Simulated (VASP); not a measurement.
Set up this calculation in VASP 6.6.1, as the native input.

```yaml
Task: single point
Functional: PBE
Potentials_or_basis: VASP PAW PBE potentials, release 64 (Hf_pv, C)
Cutoff: 640 eV
k_mesh: 12 × 12 × 1
Occupations: gaussian, width 0.1 eV
Spin: no spin polarisation
Dipole_correction: yes
Second_try: not_converged
Further_INCAR_settings: ALGO = Normal; EDIFF = 1e-06; NBANDS = 38; AMIX = 0.1; BMIX = 0.0001; NELMDL = -8
```

The structure of HfC lies in POSCAR:

```
HfC
1.0
    3.2891025716      0.0000000000      0.0000000000
   -1.6445512858      2.8484463827      0.0000000000
    0.0000000000      0.0000000000     24.3993935142
Hf C
4 4
Direct
    0.3333333333      0.6666666667      0.3132490143
    0.0000000000      0.0000000000      0.4198762162
    0.6666666667      0.3333333333      0.5276774270
    0.3333333333      0.6666666667      0.6381430261
    0.6666666667      0.3333333333      0.3602900007
    0.3333333333      0.6666666667      0.4731690101
    0.0000000000      0.0000000000      0.5828625420
    0.6666666667      0.3333333333      0.6847327636
```

These files were run (other wordings do the same):

INCAR

```
PREC     = Accurate       # precision mode
ENCUT    = 640            # plane-wave cutoff, eV
EDIFF    = 1E-6           # SCF threshold, eV
ISMEAR   = 0              # smearing method
SIGMA    = 0.1            # smearing width, eV
LREAL    = F              # projectors in reciprocal space
LASPH    = T              # aspherical terms in the spheres
NELM     = 300            # most SCF steps
ALGO     = Normal         # electronic algorithm
ISIF     = 2              # what is computed and relaxed
LWAVE    = F              # write WAVECAR
LCHARG   = F              # write CHGCAR
LDIPOL   = T            
IDIPOL   = 3            
DIPOL    = 0.5 0.5 0.500
GGA      = PE             # functional
NBANDS   = 38             # bands
GGA_COMPAT= F            
NELMDL   = -8           
AMIX     = 0.1          
BMIX     = 1E-4         
AMIX_MAG = 0.4          
BMIX_MAG = 1E-4         
KPAR     = 4
```

KPOINTS

```
regular mesh
0
Gamma
  12 12 1
```

Potentials or basis: VASP PAW PBE potentials, release 64 (Hf_pv, C).

The run is started by

```console
$ cat potpaw_PBE.64/Hf_pv/POTCAR potpaw_PBE.64/C/POTCAR > POTCAR
$ mpirun -np 4 vasp_std > vasp.out
```

Results of the run:

```json
{"Largest force": "0.065 eV/Å", "Band gap on the k mesh": "zero (bands 28 and 29 overlap by 0.58 eV)"}
```

Caveat: spin-orbit coupling is left out, which moves the levels of the heavy elements.

Wall time 7.6 min on 4 MPI ranks on Intel(R) Xeon(R) 6975P-C (Granite Rapids), with other jobs on the host, peak memory 0.51 GiB a rank.
